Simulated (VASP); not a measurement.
# PtS2 (C2/m) in VASP: single point with PBE

Aim: the single point of PtS2 with PBE.

Everything below comes from runs of VASP 6.6.1. Logs are shortened: lines on timing, memory, paths and dates and some standing lists are left out, and cuts for length are marked.

**1. The cell of the first run**

It takes space group C2/m (No. 12, monoclinic). Conventional cell: a = 6.153 Å, b = 3.657 Å, c = 5.123 Å, α = 90.00°, β = 90.00°, γ = 90.00°. Within 3.2 Å of Pt (site symmetry 2/m) lie 6 S at 2.39 to 2.41 Å. Within 3.2 Å of S (site symmetry m) lie 3 Pt at 2.39 to 2.41 Å and 3 S at 3.14 to 3.20 Å.

**2. Single point, PBE (uniaxial x strain +3.0%)**

File INCAR:

```
SYSTEM = PtS2
  PREC = Accurate
  ENCUT = 570
  EDIFF = 1E-6
  ISMEAR = -1
  SIGMA = 0.02
  LREAL = .False.
  LASPH = .True.
  NELM = 120
  ALGO = Normal
  ISIF = 2
  LWAVE = .False.
  LCHARG = .False.
  GGA = PE
  NBANDS = 22
  GGA_COMPAT = .False.
```

File KPOINTS:

```
regular mesh
0
Gamma
  12 12 6
  0 0 0
```

File POSCAR:

```
PtS2
1.0
    3.6574265054      0.0000000000      0.0000000000
   -1.8287132527      3.0766627160      0.0000000000
    0.0000000000      0.0000000000      5.1228306135
Pt S
1 2
Direct
    0.0000000000      0.0000000000      0.0000000000
    0.3357793861      0.6715587722      0.2344970939
    0.6642206139      0.3284412278      0.7655029061
```

Potentials or basis: VASP PAW PBE potentials, release 64 (Pt_sv_GW, S).

On the command line:

```
cat potpaw_PBE.64/Pt_sv_GW/POTCAR potpaw_PBE.64/S/POTCAR > POTCAR
mpirun -np 1 vasp_std > vasp.out
```

OUTCAR:

```text
SYSTEM = PtS2
   PREC = Accurate
   ENCUT = 570
   EDIFF = 1E-6
   ISMEAR = -1
   LREAL = .False.
   LASPH = .True.
   NELM = 120
   ISIF = 2
   GGA = PE

 ion  position               nearest neighbor table
   1  0.000  0.000  0.000-   2 2.39   3 2.39   3 2.41   2 2.41   3 2.41   2 2.41
   2  0.336  0.672  0.234-   1 2.39   1 2.41   1 2.41
   3  0.664  0.328  0.766-   1 2.39   1 2.41   1 2.41

  Warning from LATTYP: Monoclinic adjustment (A1->A3, A2->A1, A3->A2)!
  LATTYP: Found a base centered orthorhombic cell.
 ALAT       =     3.6574265054
 B/A-ratio  =     1.6824194342
 C/A-ratio  =     1.4006653602

  Lattice vectors:

 A1 = (   1.8287132527,  -3.0766627160,   0.0000000000)
 A2 = (   1.8287132527,   3.0766627160,   0.0000000000)
 A3 = (   0.0000000000,   0.0000000000,   5.1228306135)

Analysis of symmetry for initial positions (statically):
=====================================================================
 Subroutine PRICEL returns:
 Original cell was already a primitive cell.

 Routine SETGRP: Setting up the symmetry group for a
 base centered orthorhombic supercell.

 Subroutine GETGRP returns: Found  4 space group operations
 (whereof  4 operations were pure point group operations)
 out of a pool of  8 trial point group operations.

The static configuration has the point symmetry C_2h.

Analysis of symmetry for dynamics (positions and initial velocities):
=====================================================================
 Subroutine PRICEL returns:
 Original cell was already a primitive cell.

 Routine SETGRP: Setting up the symmetry group for a
 base centered orthorhombic supercell.

 Subroutine GETGRP returns: Found  4 space group operations
 (whereof  4 operations were pure point group operations)
 out of a pool of  8 trial point group operations.

The dynamic configuration has the point symmetry C_2h.

 Subroutine INISYM returns: Found  4 space group operations
 (whereof  4 operations are pure point group operations),
 and found     1 'primitive' translations

----------------------------------------------------------------------------------------

                                     Primitive cell

  volume of cell :      57.6455

  direct lattice vectors                    reciprocal lattice vectors
     3.657426505  0.000000000  0.000000000     0.273416294  0.162513751  0.000000000
    -1.828713253  3.076662716  0.000000000     0.000000000  0.325027503  0.000000000
     0.000000000  0.000000000  5.122830613     0.000000000  0.000000000  0.195204580

  length of vectors
     3.657426505  3.579112408  5.122830613     0.318067900  0.325027503  0.195204580

  position of ions in fractional coordinates (direct lattice)
     0.000000000  0.000000000  0.000000000
     0.335779386  0.671558772  0.234497094
     0.664220614  0.328441228  0.765502906

  ion indices of the primitive-cell ions
   primitive index   ion index
                 1           1
                 2           2
                 3           3

----------------------------------------------------------------------------------------

 KPOINTS: regular mesh

Automatic generation of k-mesh.
 Grid dimensions read from file:
 generate k-points for:   12   12    6

 Generating k-lattice:

  Cartesian coordinates                     Fractional coordinates (reciprocal lattice)
     0.022784691  0.013542813  0.000000000     0.083333333  0.000000000  0.000000000
     0.000000000  0.027085625  0.000000000     0.000000000  0.083333333  0.000000000
     0.000000000  0.000000000  0.032534097     0.000000000  0.000000000  0.166666667

  Length of vectors
     0.026505658  0.027085625  0.032534097

  Shift w.r.t. Gamma in fractional coordinates (k-lattice)
     0.000000000  0.000000000  0.000000000

 Subroutine IBZKPT returns following result:
 ===========================================

 Found    242 irreducible k-points:

 Following reciprocal coordinates:
            Coordinates               Weight
  0.000000  0.000000  0.000000      1.000000
  0.083333 -0.000000  0.000000      4.000000
  0.166667  0.000000  0.000000      4.000000
  0.250000 -0.000000  0.000000      4.000000
  0.333333  0.000000  0.000000      4.000000
  0.416667 -0.000000  0.000000      4.000000
[... 16 lines left out ...]
  0.333333  0.166667  0.000000      4.000000
  0.416667  0.166667  0.000000      4.000000
 [... further k-points ...]
   k-points           NKPTS =    242   k-points in BZ     NKDIM =    242   number of bands    NBANDS=     22
   number of dos      NEDOS =    301   number of ions     NIONS =      3
   total plane-waves  NPLWV =  31360
   dimension x,y,z NGX =    28 NGY =   28 NGZ =   40
   dimension x,y,z NGXF=    56 NGYF=   56 NGZF=   80
   ions per type =               1   2
   NGX,Y,Z   is equivalent  to a cutoff of  12.73, 13.01, 12.98 a.u.
   NGXF,Y,Z  is equivalent  to a cutoff of  25.45, 26.01, 25.96 a.u.
 SYSTEM =  PtS2
   PREC   = accura    normal or accurate (medium, high low for compatibility)
   ISTART =      0    job   : 0-new  1-cont  2-samecut
   ICHARG =      2    charge: 1-file 2-atom 10-const
   ISPIN  =      1    spin polarized calculation?
   LNONCOLLINEAR =      F non collinear calculations
   LSORBIT =      F    spin-orbit coupling
   LASPH  =      T    aspherical Exc in radial PAW
   ENCUT  =  570.0 eV  41.89 Ry    6.47 a.u.   7.12  6.97  9.97*2*pi/ulx,y,z
   NELM   =    120;   NELMIN=  2; NELMDL= -5     # of ELM steps
   EDIFF  = 0.1E-05   stopping-criterion for ELM
   LREAL  =      F    real-space projection
   EDIFFG = 0.1E-04   stopping-criterion for IOM
   NSW    =      0    number of steps for IOM
   IBRION =     -1    ionic relax: 0-MD 1-quasi-New 2-CG
   NFREE  =      0    steps in history (QN), initial steepest desc. (CG)
   ISIF   =      2    stress and relaxation
   ISYM   =      2    0-nonsym 1-usesym 2-fastsym
   POTIM  = 0.5000    time-step for ionic-motion
   TEBEG  =    0.0;   TEEND  =   0.0 temperature during run
   PSTRESS=    0.0 pullay stress
   NELECT =      30.0000    total number of electrons
   NUPDOWN=      -1.0000    fix difference up-down
   EMIN   =  10.00;   EMAX   =-10.00  energy-range for DOS
   EFERMI =   0.00;   METHOD = LEGACY
   ISMEAR =    -1;   SIGMA  =   0.02  broadening in eV -4-tet -1-fermi 0-gaus
   EFERMI_NEDOS =   21; number of points for ismear=-14 and -15
   IALGO  =     38    algorithm
   IMIX   =      4    mixing-type and parameters
     AMIX     =   0.40;   BMIX     =  1.00
     AMIX_MAG =   1.60;   BMIX_MAG =  1.00
  volume/ion in A,a.u.               =      19.22       129.67
  Fermi-wavevector in a.u.,A,eV,Ry     =   1.316821  2.488431 23.592742  1.734018
  Thomas-Fermi vector in A             =   2.446906
   LORBIT       =      0    0 simple, 1 ext, 2 COOP (PROOUT), +10 PAW based schemes
   GGA     = PE    functional components
   LHFCALC =     F    Hartree Fock is set to
   AEXX    =    0.0000 exact exchange contribution
   IVDW    =     0    specifies the selected vdW correction
   LEPSILON=     F    determine dielectric tensor
   LRPA    =     F    only Hartree local field effects (RPA)
 non-spin polarized calculation
  energy-cutoff  :      570.00
  volume of cell :       57.65
 maximum number of plane-waves:      1798
   NGX = 15   NGY = 13   NGZ = 19

 number of electron      29.9999998 magnetization

 Free energy of the ion-electron system (eV)
  ---------------------------------------------------
  ext. energy  EPLUGINS =         0.00000000
  ---------------------------------------------------
  free energy    TOTEN  =       -15.37265908 eV

  energy without entropy =      -15.37265908  energy(sigma->0) =      -15.37265908

 E-fermi :   6.3008     XC(G=0): -10.5206

 val. band max:        6.0124984784   @ k =   0.0000   0.1667   0.1667
 cond. band min:       6.6080539993   @ k =  -0.2500   0.0000   0.3333
 fundamental gap:      0.5955555208
 Fermi energy:         6.3007798680

 k-point     1 :       0.0000    0.0000    0.0000
  band No.  band energies     occupation
      1     -93.5305      2.00000
      2     -47.6992      2.00000
      3     -47.6765      2.00000
      4     -47.5505      2.00000
      5      -9.0488      2.00000
      6      -6.2686      2.00000
[... 14 lines left out ...]
     21      14.1078      0.00000
     22      17.8853      0.00000

 k-point     2 :       0.0833   -0.0000    0.0000
  band No.  band energies     occupation
      1     -93.5305      2.00000
      2     -47.6999      2.00000
      3     -47.6772      2.00000
      4     -47.5503      2.00000
      5      -8.9657      2.00000
      6      -6.3111      2.00000
[... 14 lines left out ...]
     21      14.2959      0.00000
     22      17.0826      0.00000

 k-point     3 :       0.1667    0.0000    0.0000
  band No.  band energies     occupation
      1     -93.5305      2.00000
      2     -47.7023      2.00000
      3     -47.6788      2.00000
      4     -47.5499      2.00000
      5      -8.7258      2.00000
      6      -6.4259      2.00000
[... 14 lines left out ...]
     21      14.9146      0.00000
     22      15.8581      0.00000

 k-point     4 :       0.2500   -0.0000    0.0000
  band No.  band energies     occupation
      1     -93.5306      2.00000
      2     -47.7060      2.00000
      3     -47.6807      2.00000
      4     -47.5494      2.00000
      5      -8.3587      2.00000
      6      -6.5827      2.00000
[... 14 lines left out ...]
     21      14.9632      0.00000
     22      15.2423      0.00000

 k-point     5 :       0.3333    0.0000    0.0000
  band No.  band energies     occupation
      1     -93.5306      2.00000
      2     -47.7097      2.00000
      3     -47.6824      2.00000
      4     -47.5490      2.00000
      5      -7.9208      2.00000
      6      -6.7530      2.00000
[... 14 lines left out ...]
     21      14.8093      0.00000
     22      15.2136      0.00000

 k-point     6 :       0.4167   -0.0000    0.0000
  band No.  band energies     occupation
      1     -93.5306      2.00000
      2     -47.7125      2.00000
      3     -47.6835      2.00000
      4     -47.5487      2.00000
      5      -7.4978      2.00000
      6      -6.9301      2.00000
[... 14 lines left out ...]
     21      14.4209      0.00000
     22      16.2439      0.00000

 k-point     7 :       0.5000   -0.0000    0.0000
  band No.  band energies     occupation
      1     -93.5307      2.00000
      2     -47.7136      2.00000
      3     -47.6840      2.00000
      4     -47.5486      2.00000
      5      -7.2169      2.00000
      6      -7.1071      2.00000
[... 324 lines left out ...]
      6      -6.5280      2.00000
[... 14 lines left out ...]
     21      15.3197      0.00000
     22      15.3717      0.00000

 k-point    21 :       0.1667    0.1667    0.0000
  band No.  band energies     occupation
      1     -93.5306      2.00000
      2     -47.7048      2.00000
      3     -47.6856      2.00000
      4     -47.5493      2.00000
      5      -8.1256      2.00000
      6      -6.6634      2.00000
[... 14 lines left out ...]
     21      14.7906      0.00000
     22      15.2848      0.00000

 k-point    22 :       0.2500    0.1667    0.0000
  band No.  band energies     occupation
      1     -93.5306      2.00000
      2     -47.7083      2.00000
      3     -47.6867      2.00000
      4     -47.5488      2.00000
      5      -7.7179      2.00000
      6      -6.8089      2.00000
[... 14 lines left out ...]
     21      14.5063      0.00000
     22      15.4806      0.00000

 k-point    23 :       0.3333    0.1667    0.0000
  band No.  band energies     occupation
      1     -93.5307      2.00000
      2     -47.7111      2.00000
      3     -47.6871      2.00000
      4     -47.5486      2.00000
      5      -7.3385      2.00000
      6      -6.9561      2.00000
[... 14 lines left out ...]
     21      15.1305      0.00000
     22      15.6721      0.00000

 k-point    24 :       0.4167    0.1667    0.0000
  band No.  band energies     occupation
      1     -93.5306      2.00000
      2     -47.7126      2.00000
      3     -47.6864      2.00000
      4     -47.5484      2.00000
      5      -7.1358      2.00000
      6      -7.0677      2.00000
[... 14 lines left out ...]
     21      15.6937      0.00000
     22      15.8411      0.00000

 [... further k-points ...]

------------------------ aborting loop because EDIFF is reached ----------------------------------------

  FORCE on cell =-STRESS in cart. coord.  units (eV):
  Direction    XX          YY          ZZ          XY          YZ          ZX
  --------------------------------------------------------------------------------------
  -------------------------------------------------------------------------------------
  Total       -0.8661332      0.5566431      0.4416467      0.0000000      0.1269635      0.0000000
  in kB      -24.0729762     15.4711269     12.2749585      0.0000000      3.5287742      0.0000000
  external PRESSURE =       1.2243698 kB  Pullay stress =       0.0000000 kB

 VOLUME and BASIS-vectors are now :
 -----------------------------------------------------------------------------
  energy-cutoff  :      570.00
  volume of cell :       57.65
      direct lattice vectors                 reciprocal lattice vectors
     3.657426505  0.000000000  0.000000000     0.273416294  0.162513751  0.000000000
    -1.828713253  3.076662716  0.000000000     0.000000000  0.325027503  0.000000000
     0.000000000  0.000000000  5.122830613     0.000000000  0.000000000  0.195204580

 POSITION                                       TOTAL-FORCE (eV/Angst)
 -----------------------------------------------------------------------------------
      0.00000      0.00000      0.00000        -0.000000      0.000000      0.000000
      0.00000      2.06616      1.20129        -0.000000      0.008965      0.016207
      1.82871      1.01050      3.92154         0.000000     -0.008965     -0.016207
 -----------------------------------------------------------------------------------
    total drift:                                0.000000      0.000000     -0.000000

  FREE ENERGIE OF THE ION-ELECTRON SYSTEM (eV)
  ---------------------------------------------------
  free  energy   TOTEN  =       -15.3726590804 eV

  energy  without entropy=      -15.3726590787  energy(sigma->0) =      -15.37265908
```

Wall time 2.1 min (1 thread of Intel Xeon 6975P-C (Granite Rapids), shared host); peak memory 0.44 GiB.

Results:

| Property | Result |
| --- | --- |
| Free energy | -15.3727 eV |
| Pressure | 0.1 GPa |
| Largest force | 0.019 eV/Å |
| Band gap on the k mesh | 0.60 eV (least direct gap 0.94 eV) |

Forces in eV/Å, atoms in the order of the input:
```
Pt   0.000  0.000  0.000
S    0.000  0.009  0.016
S    0.000 -0.009 -0.016
```

Stress tensor (GPa, compression positive):
```
-2.41  0.00  0.00
 0.00  1.55  0.35
 0.00  0.35  1.23
```

Caveat: the cell differs from its parent crystal (uniaxial x strain +3.0%); spin-orbit coupling is left out, which moves the levels of the heavy elements. A k mesh can miss the band edges.
